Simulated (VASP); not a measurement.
# ZnF2 (P4_2/mnm) in VASP: single point with PBEsol

Aim: the single point of ZnF2 with PBEsol.

All numbers are computed with VASP 6.6.1; they aren't measurements. Logs are shortened: lines on timing, memory, paths and dates and some standing lists are left out, and cuts for length are marked.

## (1) The cell of the first run

It takes space group P4_2/mnm (No. 136, tetragonal). The conventional cell has a = 4.719 Å, b = 4.719 Å, c = 3.129 Å, α = 90.00°, β = 90.00°, γ = 90.00°. Zn (site symmetry mmm) has 6 F at 2.03 to 2.04 Å within 2.7 Å. Within 2.7 Å of F (site symmetry m2m) lie 3 Zn at 2.03 to 2.04 Å and 1 F at 2.62 Å.

## (2) Single point, PBEsol

Contents of INCAR:

```
  PREC = Accurate
  ENCUT = 600
  EDIFF = 1E-6
  ISMEAR = 0
  SIGMA = 0.02
  LREAL = F
  LASPH = T
  NELM = 120
  ALGO = Normal
  ISIF = 2
  LWAVE = F
  LCHARG = F
  GGA = PS
  NBANDS = 35
  GGA_COMPAT = F
```

Contents of KPOINTS:

```
regular mesh
0
Gamma
  4 4 6
```

Contents of POSCAR:

```
ZnF2
1.0
    4.7186673868      0.0000000000      0.0000000000
    0.0000000000      4.7186673868      0.0000000000
    0.0000000000      0.0000000000      3.1290455592
Zn F
2 4
Direct
    0.0000000000      0.0000000000      0.0000000000
    0.5000000000      0.5000000000      0.5000000000
    0.3038666096      0.3038666096      0.0000000000
    0.1961333904      0.8038666096      0.5000000000
    0.6961333904      0.6961333904      0.0000000000
    0.8038666096      0.1961333904      0.5000000000
```

Potentials or basis: VASP PAW PBE potentials, release 64 (Zn, F).

Launch:

```bash
> cat potpaw_PBE.64/Zn/POTCAR potpaw_PBE.64/F/POTCAR > POTCAR
> mpirun -np 1 vasp_std > vasp.out
```

OUTCAR:

```text
PREC = Accurate
   ENCUT = 600
   EDIFF = 1E-6
   ISMEAR = 0
   LREAL = F
   LASPH = T
   NELM = 120
   ISIF = 2
   GGA = PS

 ion  position               nearest neighbor table
   1  0.000  0.000  0.000-   3 2.03   5 2.03   4 2.04   6 2.04   4 2.04   6 2.04
   2  0.500  0.500  0.500-   4 2.03   6 2.03   5 2.04   3 2.04   3 2.04   5 2.04
   3  0.304  0.304  0.000-   1 2.03   2 2.04   2 2.04
   4  0.196  0.804  0.500-   2 2.03   1 2.04   1 2.04
   5  0.696  0.696  0.000-   1 2.03   2 2.04   2 2.04
   6  0.804  0.196  0.500-   2 2.03   1 2.04   1 2.04

  LATTYP: Found a simple tetragonal cell.
 ALAT       =     4.7186673868
 C/A-ratio  =     0.6631206022

  Lattice vectors:

 A1 = (   4.7186673868,   0.0000000000,   0.0000000000)
 A2 = (   0.0000000000,   4.7186673868,   0.0000000000)
 A3 = (   0.0000000000,   0.0000000000,   3.1290455592)

Analysis of symmetry for initial positions (statically):
=====================================================================
 Subroutine PRICEL returns:
 Original cell was already a primitive cell.

 Routine SETGRP: Setting up the symmetry group for a
 simple tetragonal supercell.

 Subroutine GETGRP returns: Found 16 space group operations
 (whereof  8 operations were pure point group operations)
 out of a pool of 16 trial point group operations.

The static configuration has the point symmetry D_2h.
 The point group associated with its full space group is D_4h.

Analysis of symmetry for dynamics (positions and initial velocities):
=====================================================================
 Subroutine PRICEL returns:
 Original cell was already a primitive cell.

 Routine SETGRP: Setting up the symmetry group for a
 simple tetragonal supercell.

 Subroutine GETGRP returns: Found 16 space group operations
 (whereof  8 operations were pure point group operations)
 out of a pool of 16 trial point group operations.

The dynamic configuration has the point symmetry D_2h.
 The point group associated with its full space group is D_4h.

 Subroutine INISYM returns: Found 16 space group operations
 (whereof  8 operations are pure point group operations),
 and found     1 'primitive' translations

----------------------------------------------------------------------------------------

                                     Primitive cell

  volume of cell :      69.6708

  direct lattice vectors                    reciprocal lattice vectors
     4.718667387  0.000000000  0.000000000     0.211924240  0.000000000  0.000000000
     0.000000000  4.718667387  0.000000000     0.000000000  0.211924240  0.000000000
     0.000000000  0.000000000  3.129045559     0.000000000  0.000000000  0.319586270

  length of vectors
     4.718667387  4.718667387  3.129045559     0.211924240  0.211924240  0.319586270

  position of ions in fractional coordinates (direct lattice)
     0.000000000  0.000000000  0.000000000
     0.500000000  0.500000000  0.500000000
     0.303866610  0.303866610  0.000000000
     0.196133390  0.803866610  0.500000000
     0.696133390  0.696133390  0.000000000
     0.803866610  0.196133390  0.500000000

  ion indices of the primitive-cell ions
   primitive index   ion index
                 1           1
                 2           2
                 3           3
                 4           4
                 5           5
                 6           6

----------------------------------------------------------------------------------------

 KPOINTS: regular mesh

Automatic generation of k-mesh.
 Grid dimensions read from file:
 generate k-points for:    4    4    6

 Generating k-lattice:

  Cartesian coordinates                     Fractional coordinates (reciprocal lattice)
     0.052981060  0.000000000  0.000000000     0.250000000  0.000000000  0.000000000
     0.000000000  0.052981060  0.000000000     0.000000000  0.250000000  0.000000000
     0.000000000  0.000000000  0.053264378     0.000000000  0.000000000  0.166666667

  Length of vectors
     0.052981060  0.052981060  0.053264378

  Shift w.r.t. Gamma in fractional coordinates (k-lattice)
     0.000000000  0.000000000  0.000000000

 Subroutine IBZKPT returns following result:
 ===========================================

 Found     24 irreducible k-points:

 Following reciprocal coordinates:
            Coordinates               Weight
  0.000000  0.000000  0.000000      1.000000
  0.250000  0.000000  0.000000      4.000000
  0.500000  0.000000  0.000000      2.000000
  0.250000  0.250000  0.000000      4.000000
  0.500000  0.250000  0.000000      4.000000
  0.500000  0.500000  0.000000      1.000000
[... 16 lines left out ...]
  0.500000  0.250000  0.500000      4.000000
  0.500000  0.500000  0.500000      1.000000
   k-points           NKPTS =     24   k-points in BZ     NKDIM =     24   number of bands    NBANDS=     35
   number of dos      NEDOS =    301   number of ions     NIONS =      6
   total plane-waves  NPLWV =  44800
   dimension x,y,z NGX =    40 NGY =   40 NGZ =   28
   dimension x,y,z NGXF=    80 NGYF=   80 NGZF=   56
   ions per type =               2   4
   NGX,Y,Z   is equivalent  to a cutoff of  14.09, 14.09, 14.88 a.u.
   NGXF,Y,Z  is equivalent  to a cutoff of  28.19, 28.19, 29.75 a.u.
 SYSTEM =  unknown system
   PREC   = accura    normal or accurate (medium, high low for compatibility)
   ISTART =      0    job   : 0-new  1-cont  2-samecut
   ICHARG =      2    charge: 1-file 2-atom 10-const
   ISPIN  =      1    spin polarized calculation?
   LNONCOLLINEAR =      F non collinear calculations
   LSORBIT =      F    spin-orbit coupling
   LASPH  =      T    aspherical Exc in radial PAW
   ENCUT  =  600.0 eV  44.10 Ry    6.64 a.u.   9.42  9.42  6.25*2*pi/ulx,y,z
   NELM   =    120;   NELMIN=  2; NELMDL= -5     # of ELM steps
   EDIFF  = 0.1E-05   stopping-criterion for ELM
   LREAL  =      F    real-space projection
   EDIFFG = 0.1E-04   stopping-criterion for IOM
   NSW    =      0    number of steps for IOM
   IBRION =     -1    ionic relax: 0-MD 1-quasi-New 2-CG
   NFREE  =      0    steps in history (QN), initial steepest desc. (CG)
   ISIF   =      2    stress and relaxation
   ISYM   =      2    0-nonsym 1-usesym 2-fastsym
   POTIM  = 0.5000    time-step for ionic-motion
   TEBEG  =    0.0;   TEEND  =   0.0 temperature during run
   PSTRESS=    0.0 pullay stress
   NELECT =      52.0000    total number of electrons
   NUPDOWN=      -1.0000    fix difference up-down
   EMIN   =  10.00;   EMAX   =-10.00  energy-range for DOS
   EFERMI =   0.00;   METHOD = LEGACY
   ISMEAR =     0;   SIGMA  =   0.02  broadening in eV -4-tet -1-fermi 0-gaus
   EFERMI_NEDOS =   21; number of points for ismear=-14 and -15
   IALGO  =     38    algorithm
   IMIX   =      4    mixing-type and parameters
     AMIX     =   0.40;   BMIX     =  1.00
     AMIX_MAG =   1.60;   BMIX_MAG =  1.00
  volume/ion in A,a.u.               =      11.61        78.36
  Fermi-wavevector in a.u.,A,eV,Ry     =   1.484998  2.806238 30.003809  2.205218
  Thomas-Fermi vector in A             =   2.598464
   LORBIT       =      0    0 simple, 1 ext, 2 COOP (PROOUT), +10 PAW based schemes
   GGA     = PS    functional components
   LHFCALC =     F    Hartree Fock is set to
   AEXX    =    0.0000 exact exchange contribution
   IVDW    =     0    specifies the selected vdW correction
   LEPSILON=     F    determine dielectric tensor
   LRPA    =     F    only Hartree local field effects (RPA)
 non-spin polarized calculation
 Gauss-broadening in eV      SIGMA  =   0.02
  energy-cutoff  :      600.00
  volume of cell :       69.67
 maximum number of plane-waves:      2340
 NGX is ok and might be reduce to    40

 number of electron      52.0000003 magnetization

 Free energy of the ion-electron system (eV)
  ---------------------------------------------------
  ext. energy  EPLUGINS =         0.00000000
  ---------------------------------------------------
  free energy    TOTEN  =       -24.71946744 eV

  energy without entropy =      -24.71946744  energy(sigma->0) =      -24.71946744

 E-fermi :  -1.1394     XC(G=0): -10.5263

 val. band max:       -1.3065247127   @ k =   0.0000   0.0000   0.0000
 cond. band min:       2.0630620699   @ k =   0.0000   0.0000   0.0000
 fundamental gap:      3.3695867827
 Fermi energy:        -1.1394178501

 k-point     1 :       0.0000    0.0000    0.0000
  band No.  band energies     occupation
      1     -23.0604      2.00000
      2     -22.2699      2.00000
      3     -22.2699      2.00000
      4     -22.2404      2.00000
      5      -7.5850      2.00000
      6      -6.6650      2.00000
[... 27 lines left out ...]
     34      13.4931      0.00000
     35      13.4931      0.00000

 k-point     2 :       0.2500    0.0000    0.0000
  band No.  band energies     occupation
      1     -22.9656      2.00000
      2     -22.4473      2.00000
      3     -22.2505      2.00000
      4     -22.1895      2.00000
      5      -7.2933      2.00000
      6      -6.5851      2.00000
[... 27 lines left out ...]
     34      14.3375      0.00000
     35      14.5054      0.00000

 k-point     3 :       0.5000    0.0000    0.0000
  band No.  band energies     occupation
      1     -22.7238      2.00000
      2     -22.7238      2.00000
      3     -22.2088      2.00000
      4     -22.2088      2.00000
      5      -6.6838      2.00000
      6      -6.6838      2.00000
[... 27 lines left out ...]
     34      14.1111      0.00000
     35      15.2259      0.00000

 k-point     4 :       0.2500    0.2500    0.0000
  band No.  band energies     occupation
      1     -22.8835      2.00000
      2     -22.4884      2.00000
      3     -22.2922      2.00000
      4     -22.1984      2.00000
      5      -7.2193      2.00000
      6      -6.5707      2.00000
[... 27 lines left out ...]
     34      13.5384      0.00000
     35      14.6054      0.00000

 k-point     5 :       0.5000    0.2500    0.0000
  band No.  band energies     occupation
      1     -22.6806      2.00000
      2     -22.6806      2.00000
      3     -22.2553      2.00000
      4     -22.2553      2.00000
      5      -6.9334      2.00000
      6      -6.9334      2.00000
[... 638 lines left out ...]
 k-point    22 :       0.2500    0.2500    0.5000
  band No.  band energies     occupation
      1     -22.4650      2.00000
      2     -22.4340      2.00000
      3     -22.2733      2.00000
      4     -22.2402      2.00000
      5      -6.6703      2.00000
      6      -6.3962      2.00000
[... 27 lines left out ...]
     34      12.8670      0.00000
     35      13.4915      0.00000

 k-point    23 :       0.5000    0.2500    0.5000
  band No.  band energies     occupation
      1     -22.4378      2.00000
      2     -22.4378      2.00000
      3     -22.2668      2.00000
      4     -22.2668      2.00000
      5      -6.6932      2.00000
      6      -6.6932      2.00000
[... 27 lines left out ...]
     34      12.0642      0.00000
     35      14.6664      0.00000

 k-point    24 :       0.5000    0.5000    0.5000
  band No.  band energies     occupation
      1     -22.4433      2.00000
      2     -22.4433      2.00000
      3     -22.2583      2.00000
      4     -22.2583      2.00000
      5      -6.8416      2.00000
      6      -6.8416      2.00000
[... 27 lines left out ...]
     34      11.2212      0.00000
     35      15.6066      0.00000

------------------------ aborting loop because EDIFF is reached ----------------------------------------

  FORCE on cell =-STRESS in cart. coord.  units (eV):
  Direction    XX          YY          ZZ          XY          YZ          ZX
  --------------------------------------------------------------------------------------
  -------------------------------------------------------------------------------------
  Total        0.1732926      0.1732926      0.3076761      0.0000000      0.0000000      0.0000000
  in kB        3.9851068      3.9851068      7.0754449      0.0000000      0.0000000      0.0000000
  external PRESSURE =       5.0152195 kB  Pullay stress =       0.0000000 kB

 VOLUME and BASIS-vectors are now :
 -----------------------------------------------------------------------------
  energy-cutoff  :      600.00
  volume of cell :       69.67
      direct lattice vectors                 reciprocal lattice vectors
     4.718667387  0.000000000  0.000000000     0.211924240  0.000000000  0.000000000
     0.000000000  4.718667387  0.000000000     0.000000000  0.211924240  0.000000000
     0.000000000  0.000000000  3.129045559     0.000000000  0.000000000  0.319586270

 POSITION                                       TOTAL-FORCE (eV/Angst)
 -----------------------------------------------------------------------------------
      0.00000      0.00000      0.00000         0.000000      0.000000      0.000000
      2.35933      2.35933      1.56452         0.000000      0.000000      0.000000
      1.43385      1.43385      0.00000        -0.010490     -0.010490      0.000000
      0.92549      3.79318      1.56452         0.010490     -0.010490      0.000000
      3.28482      3.28482      0.00000         0.010490      0.010490      0.000000
      3.79318      0.92549      1.56452        -0.010490      0.010490      0.000000
 -----------------------------------------------------------------------------------
    total drift:                                0.000000     -0.000000     -0.000000

  FREE ENERGIE OF THE ION-ELECTRON SYSTEM (eV)
  ---------------------------------------------------
  free  energy   TOTEN  =       -24.7194674427 eV

  energy  without entropy=      -24.7194674427  energy(sigma->0) =      -24.71946744
```

Run time: 72 s. Hardware: 1 thread of Intel Xeon Platinum 8259CL at 2.50GHz (Skylake/Cascade Lake), shared host; peak memory 0.22 GiB.

Results:

- Free energy: -24.7195 eV
- Pressure: 0.5 GPa
- Largest force: 0.015 eV/Å
- Band gap on the k mesh: 3.37 eV

Forces on the atoms (eV/Å):
```
Zn   0.000  0.000  0.000
Zn   0.000  0.000  0.000
F   -0.010 -0.010  0.000
F    0.010 -0.010  0.000
F    0.010  0.010  0.000
F   -0.010  0.010  0.000
```

Caveat: the PAW data sets were made with another functional, which shifts forces and pressure a little.
